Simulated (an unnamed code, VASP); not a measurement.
## Two plane-wave programs on GaSb

```xyz
2
Lattice="0.0000 2.9382 2.9382 2.9382 0.0000 2.9382 2.9382 2.9382 0.0000" Properties=species:S:1:pos:R:3 pbc="T T T"
Ga    0.0000    0.0000    0.0000
Sb    1.4691    1.4691    1.4691
```

Alike in both runs: task single point; functional r2SCAN; k mesh 10 × 10 × 10; occupations gaussian, width 0.02 eV; no spin polarisation.

|  | VASP | unnamed code |
| --- | --- | --- |
| version | VASP 6.6.1 | unnamed code |
| potentials or method | VASP PAW PBE potentials, release 64 (Ga_d, Sb) | scalar-relativistic, plane waves, PAW |
| plane-wave cutoff (eV) | 520 | 500 |
| valence electrons in the cell | 18 | 28 |

The unnamed code gave:

- gap on the k mesh at the Fermi level (eV): 0.90
- least direct gap on the mesh (eV): 1.42
- pressure (GPa): 9.2

Problem. What did VASP give for the same quantities?

Solution. gap on the k mesh at the Fermi level (eV): 0.88; least direct gap on the mesh (eV): 1.41; pressure (GPa): 9.4.

VASP's potentials were made for PBE, not for r2SCAN. The functional is the same, so the differences come from potentials, cutoffs and numerics. VASP's potentials hold 18 valence electrons a cell and the unnamed code's 28, so a difference there can come from the potentials and not from the codes.

Spin-orbit coupling is off throughout.

Time and hardware:

- unnamed code: 11 s of wall time on 1 thread of an Arm Neoverse V1, started by `dft run input.yaml --threads 1 --pin off --max-ram 2560MiB --backend cpu --events-out ev --progress --plain --runs-dir out`.

Each run was timed once on a host shared with other jobs, which can slow it. A run may also have computed things that aren't shown. The unnamed code was a development build.
